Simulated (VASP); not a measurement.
# Mg16O17 (a cell with a defect) in VASP: single point with PBE

Aim: the single point of Mg16O17 (a cell with a defect) with PBE.

Everything below comes from runs of VASP 6.6.1. Logs are shortened: lines on timing, memory, paths and dates and some standing lists are left out, and cuts for length are marked.

## Step 1: The cell of the first run

The cell holds a defect, 33 atoms: a = 7.369 Å, b = 7.369 Å, c = 7.369 Å, α = 109.47°, β = 109.47°, γ = 109.47°.

## Step 2: Single point, PBE

The input, INCAR:

```
SYSTEM = Mg16O17
PREC = Accurate ; ENCUT = 520
EDIFF = 1E-6 ; ISMEAR = -1
SIGMA = 0.01 ; LREAL = Auto
LASPH = .True. ; NELM = 120
ALGO = Normal ; ISIF = 2
LWAVE = .False. ; LCHARG = .False.
GGA = PE ; NELECT = 136.0
NBANDS = 89 ; GGA_COMPAT = .False.
```

The input, KPOINTS:

```
Automatic mesh
0
Gamma
  1 1 1
  0.25 0.25 0.25
```

The input, POSCAR:

```
Mg16O17
1.0
   -4.2543812300      4.2543812300      4.2543812300
    4.2543812300     -4.2543812300      4.2543812300
    4.2543812300      4.2543812300     -4.2543812300
Mg O
16 17
Direct
   -0.0318652685     -0.0319497696     -0.0078821098
    0.0062475595      0.2470926894      0.7499826244
    0.0015267790      0.4996630262      0.4993385372
    0.0113391343      0.7606555043      0.2756865068
    0.2471386421      0.0061992564      0.7500216430
    0.2629018039      0.2627680595      0.4983140639
    0.2339442439      0.4873250393      0.2263136395
    0.2541992458      0.7520097112      0.0043391739
    0.4998836223      0.0014755377      0.4993706218
    0.4877136974      0.2337202395      0.2264218809
    0.5127866738      0.5126376510      0.0052324883
    0.4823324213      0.7650959855      0.7534019230
    0.7608887932      0.0110126473      0.2756708759
    0.7522107980      0.2541281426      0.0043088522
    0.7651630928      0.4824917865      0.7534814881
    0.7218724261      0.7217685332      0.5054471811
    0.0173361286      0.0172191903      0.5209872788
   -0.0115666644      0.2489152812      0.2474163558
    0.0051859480      0.5042951922      0.0036364865
    0.0398302340      0.7514582796      0.7524586601
    0.2491186010     -0.0117652832      0.2474278733
    0.2453325040      0.2452488255     -0.0226007014
    0.2547973351      0.5040952806      0.7514868384
    0.2521916683      0.7530072710      0.4996864139
    0.5044154212      0.0049714633      0.0035796040
    0.5041625054      0.2546752257      0.7515024694
    0.4287394339      0.4284705346      0.3985926292
    0.4930869818      0.7530984711      0.2554691132
    0.7516053045      0.0398672547      0.7524584251
    0.7531562939      0.2520379444      0.4996384633
    0.7532952095      0.4928867176      0.2554893276
    0.7769463575      0.7766404376      0.0957973623
    0.6957976589      0.6959848777      0.7470977160
```

Potentials or basis: VASP PAW PBE potentials, release 64 (Mg, O).

Command:

```sh
> cat potpaw_PBE.64/Mg/POTCAR potpaw_PBE.64/O/POTCAR > POTCAR
> mpirun -np 1 vasp_std > vasp.out
```

OUTCAR:

```text
SYSTEM = Mg16O17
   PREC = Accurate
   ENCUT = 520
   EDIFF = 1E-6
   ISMEAR = -1
   LREAL = Auto
   LASPH = .True.
   NELM = 120
   ISIF = 2
   GGA = PE
   NELECT = 136.0

 ion  position               nearest neighbor table
   1  0.968  0.968  0.992-  33 1.95  32 2.16  18 2.20  21 2.20  20 2.29  29 2.29  22 2.42  16 2.93
                            15 2.94  12 2.94  13 2.97   4 2.97  14 3.03   8 3.03   6 3.07   7 3.13
   2  0.006  0.247  0.750-  22 1.99  29 2.00  17 2.00  23 2.15  30 2.16  19 2.18  13 2.85   7 2.87
                            15 2.87   5 2.90   3 3.03   8 3.04   9 3.05  11 3.05  14 3.06   6 3.06
   3  0.002  0.500  0.499-  20 2.00  31 2.07  18 2.08  30 2.11  23 2.13  24 2.14  12 2.90   4 2.92
                            13 2.94  15 2.96  14 2.98   6 3.00   2 3.03  16 3.03   8 3.04   7 3.04
   4  0.011  0.761  0.276-  32 1.86  24 2.01  21 2.11  17 2.11  31 2.16  19 2.22   5 2.85   3 2.92
                             9 2.94   1 2.97   7 3.00  11 3.00  13 3.01   6 3.03  14 3.05   8 3.10
   5  0.247  0.006  0.750-  22 1.99  20 2.00  17 2.00  26 2.14  24 2.16  25 2.18   4 2.85  12 2.87
                            10 2.87   2 2.90   9 3.03  14 3.04   3 3.05  11 3.05   6 3.06   8 3.06
   6  0.263  0.263  0.498-  27 1.93  26 2.14  23 2.14  18 2.18  21 2.18  17 2.19   7 2.99  10 2.99
                             3 3.00   9 3.00  13 3.03   4 3.03  15 3.03  12 3.03  11 3.05   5 3.06
   7  0.234  0.487  0.226-  27 1.85  19 2.00  28 2.12  22 2.14  18 2.15  24 2.22   2 2.87  14 2.90
                             8 2.93  16 2.95   6 2.99   4 3.00  11 3.01   3 3.04  10 3.05   9 3.10
   8  0.254  0.752  0.004-  20 1.99  21 2.06  28 2.08  19 2.11  23 2.13  25 2.14  12 2.89  10 2.90
                             7 2.93  15 2.95   9 2.98  11 3.00   1 3.03   2 3.04   3 3.04  13 3.05
   9  0.500  0.001  0.499-  29 2.00  28 2.07  21 2.08  24 2.11  26 2.13  30 2.14  15 2.90  13 2.92
                             4 2.94  12 2.96   8 2.98   6 3.00   5 3.03  16 3.03  14 3.04  10 3.04
  10  0.488  0.234  0.226-  27 1.85  25 2.00  31 2.12  22 2.14  21 2.15  30 2.22   5 2.87   8 2.90
                            14 2.93  16 2.95   6 2.99  13 3.00  11 3.02   9 3.04   7 3.05   3 3.09
  11  0.513  0.513  0.005-  32 1.94  26 2.14  23 2.14  22 2.16  28 2.18  31 2.18  14 3.00   8 3.00
                            13 3.00   4 3.00   7 3.01  10 3.02  16 3.03  15 3.04  12 3.04   5 3.05
  12  0.482  0.765  0.753-  33 1.82  25 2.00  24 2.01  23 2.08  29 2.32  32 2.68  27 2.73   5 2.87
                             8 2.89   3 2.90   1 2.94  14 2.95  16 2.95   9 2.96   6 3.03  11 3.04
  13  0.761  0.011  0.276-  32 1.86  30 2.01  18 2.11  17 2.11  28 2.15  25 2.23   2 2.85   9 2.92
                             3 2.94   1 2.97  10 3.00  11 3.00   4 3.01   6 3.03   8 3.05  14 3.10
  14  0.752  0.254  0.004-  29 1.99  18 2.06  31 2.08  25 2.11  26 2.13  19 2.14  15 2.89   7 2.90
                            10 2.93  12 2.95   3 2.98  11 3.00   1 3.03   9 3.04   5 3.04   4 3.05
  15  0.765  0.482  0.753-  33 1.82  19 2.00  30 2.02  26 2.08  20 2.32  32 2.67  27 2.73   2 2.87
                            14 2.89   9 2.90   1 2.94  16 2.95   8 2.95   3 2.96   6 3.03  11 3.04
  16  0.722  0.722  0.505-  33 1.92  27 2.14  28 2.18  31 2.18  20 2.32  29 2.32  17 2.45   1 2.93
                            15 2.95  12 2.95   7 2.95  10 2.95  11 3.03   9 3.03   3 3.03  13 3.13
  17  0.017  0.017  0.521-   5 2.00   2 2.00  13 2.11   4 2.11   6 2.19  16 2.45
  18  0.988  0.249  0.247-  14 2.06   3 2.08  13 2.11   7 2.15   6 2.18   1 2.20
  19  0.005  0.504  0.004-   7 2.00  15 2.00   8 2.11  14 2.14   2 2.18   4 2.22
  20  0.040  0.751  0.752-   8 1.99   5 2.00   3 2.00   1 2.29  15 2.32  16 2.32
  21  0.249  0.988  0.247-   8 2.06   9 2.08   4 2.11  10 2.15   6 2.18   1 2.20
  22  0.245  0.245  0.977-   5 1.99   2 1.99   7 2.14  10 2.14  11 2.16   1 2.42
[... 8 lines left out ...]
  31  0.753  0.493  0.255-   3 2.07  14 2.08  10 2.12   4 2.16  11 2.18  16 2.18
  32  0.777  0.777  0.096-   4 1.86  13 1.86  11 1.94   1 2.16  15 2.67  12 2.68
  33  0.696  0.696  0.747-  12 1.82  15 1.82  16 1.92   1 1.95

  LATTYP: Found a body centered cubic cell.
 ALAT       =     8.5087624600

  Lattice vectors:

 A1 = (  -4.2543812300,   4.2543812300,   4.2543812300)
 A2 = (   4.2543812300,  -4.2543812300,   4.2543812300)
 A3 = (   4.2543812300,   4.2543812300,  -4.2543812300)

Analysis of symmetry for initial positions (statically):
=====================================================================
 Subroutine PRICEL returns:
 Original cell was already a primitive cell.

 Routine SETGRP: Setting up the symmetry group for a
 body centered cubic supercell.

 Subroutine GETGRP returns: Found  1 space group operations
 (whereof  1 operations were pure point group operations)
 out of a pool of 48 trial point group operations.

The static configuration has the point symmetry C_1 .

Analysis of symmetry for dynamics (positions and initial velocities):
=====================================================================
 Subroutine PRICEL returns:
 Original cell was already a primitive cell.

 Routine SETGRP: Setting up the symmetry group for a
 body centered cubic supercell.

 Subroutine GETGRP returns: Found  1 space group operations
 (whereof  1 operations were pure point group operations)
 out of a pool of 48 trial point group operations.

The dynamic configuration has the point symmetry C_1 .

 Subroutine INISYM returns: Found  1 space group operations
 (whereof  1 operations are pure point group operations),
 and found     1 'primitive' translations

----------------------------------------------------------------------------------------

                                     Primitive cell

  volume of cell :     308.0131

  direct lattice vectors                    reciprocal lattice vectors
    -4.254381230  4.254381230  4.254381230     0.000000000  0.117525904  0.117525904
     4.254381230 -4.254381230  4.254381230     0.117525904  0.000000000  0.117525904
     4.254381230  4.254381230 -4.254381230     0.117525904  0.117525904  0.000000000

  length of vectors
     7.368804445  7.368804445  7.368804445     0.166206727  0.166206727  0.166206727

  position of ions in fractional coordinates (direct lattice)
     0.968134732  0.968050230  0.992117890
     0.006247559  0.247092689  0.749982624
     0.001526779  0.499663026  0.499338537
     0.011339134  0.760655504  0.275686507
     0.247138642  0.006199256  0.750021643
     0.262901804  0.262768059  0.498314064
[... 25 lines left out ...]
     0.776946358  0.776640438  0.095797362
     0.695797659  0.695984878  0.747097716

  ion indices of the primitive-cell ions
   primitive index   ion index
                 1           1
                 2           2
                 3           3
                 4           4
                 5           5
                 6           6
[... 25 lines left out ...]
                32          32
                33          33

----------------------------------------------------------------------------------------

 KPOINTS: Automatic mesh

Automatic generation of k-mesh.
 Grid dimensions read from file:
 generate k-points for:    1    1    1

 Generating k-lattice:

  Cartesian coordinates                     Fractional coordinates (reciprocal lattice)
     0.000000000  0.117525904  0.117525904     1.000000000  0.000000000  0.000000000
     0.117525904  0.000000000  0.117525904     0.000000000  1.000000000  0.000000000
     0.117525904  0.117525904  0.000000000     0.000000000  0.000000000  1.000000000

  Length of vectors
     0.166206727  0.166206727  0.166206727

  Shift w.r.t. Gamma in fractional coordinates (k-lattice)
     0.250000000  0.250000000  0.250000000

 Subroutine IBZKPT returns following result:
 ===========================================

 Found      1 irreducible k-points:

 Following reciprocal coordinates:
            Coordinates               Weight
  0.250000  0.250000  0.250000      2.000000
   k-points           NKPTS =      1   k-points in BZ     NKDIM =      1   number of bands    NBANDS=     89
   number of dos      NEDOS =    301   number of ions     NIONS =     33
   total plane-waves  NPLWV = 175616
   dimension x,y,z NGX =    56 NGY =   56 NGZ =   56
   dimension x,y,z NGXF=   112 NGYF=  112 NGZF=  112
   ions per type =              16  17
   NGX,Y,Z   is equivalent  to a cutoff of  12.63, 12.63, 12.63 a.u.
   NGXF,Y,Z  is equivalent  to a cutoff of  25.27, 25.27, 25.27 a.u.
 SYSTEM =  Mg16O17
   PREC   = accura    normal or accurate (medium, high low for compatibility)
   ISTART =      0    job   : 0-new  1-cont  2-samecut
   ICHARG =      2    charge: 1-file 2-atom 10-const
   ISPIN  =      1    spin polarized calculation?
   LNONCOLLINEAR =      F non collinear calculations
   LSORBIT =      F    spin-orbit coupling
   LASPH  =      T    aspherical Exc in radial PAW
   ENCUT  =  520.0 eV  38.22 Ry    6.18 a.u.  13.70 13.70 13.70*2*pi/ulx,y,z
   NELM   =    120;   NELMIN=  2; NELMDL= -5     # of ELM steps
   EDIFF  = 0.1E-05   stopping-criterion for ELM
   LREAL  =      T    real-space projection
   EDIFFG = 0.1E-04   stopping-criterion for IOM
   NSW    =      0    number of steps for IOM
   IBRION =     -1    ionic relax: 0-MD 1-quasi-New 2-CG
   NFREE  =      0    steps in history (QN), initial steepest desc. (CG)
   ISIF   =      2    stress and relaxation
   ISYM   =      2    0-nonsym 1-usesym 2-fastsym
   POTIM  = 0.5000    time-step for ionic-motion
   TEBEG  =    0.0;   TEEND  =   0.0 temperature during run
   PSTRESS=    0.0 pullay stress
   NELECT =     136.0000    total number of electrons
   NUPDOWN=      -1.0000    fix difference up-down
   EMIN   =  10.00;   EMAX   =-10.00  energy-range for DOS
   EFERMI =   0.00;   METHOD = LEGACY
   ISMEAR =    -1;   SIGMA  =   0.01  broadening in eV -4-tet -1-fermi 0-gaus
   EFERMI_NEDOS =   21; number of points for ismear=-14 and -15
   IALGO  =     38    algorithm
   IMIX   =      4    mixing-type and parameters
     AMIX     =   0.40;   BMIX     =  1.00
     AMIX_MAG =   1.60;   BMIX_MAG =  1.00
  volume/ion in A,a.u.               =       9.33        62.99
  Fermi-wavevector in a.u.,A,eV,Ry     =   1.246612  2.355756 21.144027  1.554042
  Thomas-Fermi vector in A             =   2.380782
   LORBIT       =      0    0 simple, 1 ext, 2 COOP (PROOUT), +10 PAW based schemes
   GGA     = PE    functional components
   LHFCALC =     F    Hartree Fock is set to
   AEXX    =    0.0000 exact exchange contribution
   IVDW    =     0    specifies the selected vdW correction
   LEPSILON=     F    determine dielectric tensor
   LRPA    =     F    only Hartree local field effects (RPA)
 non-spin polarized calculation
  energy-cutoff  :      520.00
  volume of cell :      308.01
 maximum number of plane-waves:      8280
 NGX is ok and might be reduce to    54

 number of electron     136.0000001 magnetization

 Free energy of the ion-electron system (eV)
  ---------------------------------------------------
  ext. energy  EPLUGINS =         0.00000000
  ---------------------------------------------------
  free energy    TOTEN  =      -180.24666943 eV

  energy without entropy =     -180.24666943  energy(sigma->0) =     -180.24666943

 E-fermi :   6.0644     XC(G=0): -11.1315

 val. band max:        5.7794826822   @ k =   0.2500   0.2500   0.2500
 cond. band min:       9.8346642730   @ k =   0.2500   0.2500   0.2500
 fundamental gap:      4.0551815908
 Fermi energy:         6.0643917309

 k-point     1 :       0.2500    0.2500    0.2500
  band No.  band energies     occupation
      1     -13.8973      2.00000
      2     -13.7557      2.00000
      3     -13.7335      2.00000
      4     -13.4013      2.00000
      5     -13.2388      2.00000
      6     -13.0618      2.00000
[... 72 lines left out ...]
     79      12.6219      0.00000
     80      12.8004      0.00000
 [bands above 80 left out]

------------------------ aborting loop because EDIFF is reached ----------------------------------------

  FORCE on cell =-STRESS in cart. coord.  units (eV):
  Direction    XX          YY          ZZ          XY          YZ          ZX
  --------------------------------------------------------------------------------------
  -------------------------------------------------------------------------------------
  Total       43.8149888     43.8263621     29.4365596      3.8804766     -0.1597646     -0.1398697
  in kB      227.9103688    227.9695291    153.1187694     20.1848930     -0.8310398     -0.7275537
  external PRESSURE =     202.9995558 kB  Pullay stress =       0.0000000 kB

 VOLUME and BASIS-vectors are now :
 -----------------------------------------------------------------------------
  energy-cutoff  :      520.00
  volume of cell :      308.01
      direct lattice vectors                 reciprocal lattice vectors
    -4.254381230  4.254381230  4.254381230     0.000000000  0.117525904  0.117525904
     4.254381230 -4.254381230  4.254381230     0.117525904  0.000000000  0.117525904
     4.254381230  4.254381230 -4.254381230     0.117525904  0.117525904  0.000000000

 POSITION                                       TOTAL-FORCE (eV/Angst)
 -----------------------------------------------------------------------------------
      4.22049      4.22121      4.01642        -0.027298     -0.027066     -0.029191
      4.21536      2.16607     -2.11291         0.030361     -0.012792      0.000061
      4.24364      0.00512      0.00788        -0.003125      0.015005     -0.004008
      4.36075     -2.01500      2.11148        -0.069547     -0.034576     -0.039471
      2.16583      4.21593     -2.11308        -0.016263      0.032897     -0.000921
      2.11945      2.12059      0.11638        -0.090726     -0.089576     -0.341081
[... 25 lines left out ...]
      0.40626      0.40886      6.20199        -0.063968     -0.059331     -0.273393
      3.17924      3.17764      2.74274         0.055365      0.081411      0.857833
 -----------------------------------------------------------------------------------
    total drift:                                0.000006      0.002741      0.009957

  FREE ENERGIE OF THE ION-ELECTRON SYSTEM (eV)
  ---------------------------------------------------
  free  energy   TOTEN  =      -180.2466694292 eV

  energy  without entropy=     -180.2466694292  energy(sigma->0) =     -180.24666943
```

Run time: 96 s. Hardware: 1 thread of Intel Xeon 8481C, shared host; peak memory 0.4 GiB.

Results:

* Free energy: -180.2467 eV
* Largest force: 0.863 eV/Å

Forces on the atoms (eV/Å):
```
Mg  -0.027 -0.027 -0.029
Mg   0.030 -0.013  0.000
Mg  -0.003  0.015 -0.004
Mg  -0.070 -0.035 -0.039
Mg  -0.016  0.033 -0.001
Mg  -0.091 -0.090 -0.341
Mg   0.031  0.052 -0.044
Mg  -0.023  0.002 -0.005
Mg   0.014 -0.003 -0.008
Mg   0.058  0.024 -0.045
Mg   0.049  0.050 -0.226
Mg  -0.105  0.065 -0.041
Mg  -0.030 -0.074 -0.038
Mg   0.004 -0.022 -0.009
Mg   0.069 -0.111 -0.038
Mg  -0.050 -0.050  0.093
O   -0.009 -0.009  0.084
O   -0.023 -0.024 -0.061
O    0.028 -0.009  0.021
O   -0.155  0.145  0.190
O   -0.023 -0.021 -0.060
O    0.046  0.047  0.073
O   -0.090  0.073  0.050
O   -0.022  0.000  0.017
O   -0.002  0.028  0.020
O    0.074 -0.091  0.055
O    0.156  0.162 -0.268
O    0.018  0.021 -0.071
O    0.145 -0.157  0.196
O    0.005 -0.022  0.017
O    0.020  0.016 -0.071
O   -0.064 -0.059 -0.273
O    0.055  0.081  0.858
```

Caveat: the k points lie up to 1.04 Å⁻¹ apart, too coarse for converged energies, forces and pressures; the cell carries a net charge on a neutralising background, which shifts energy and pressure; the cell is charged against a uniform background, so pressure and absolute levels hang on convention.
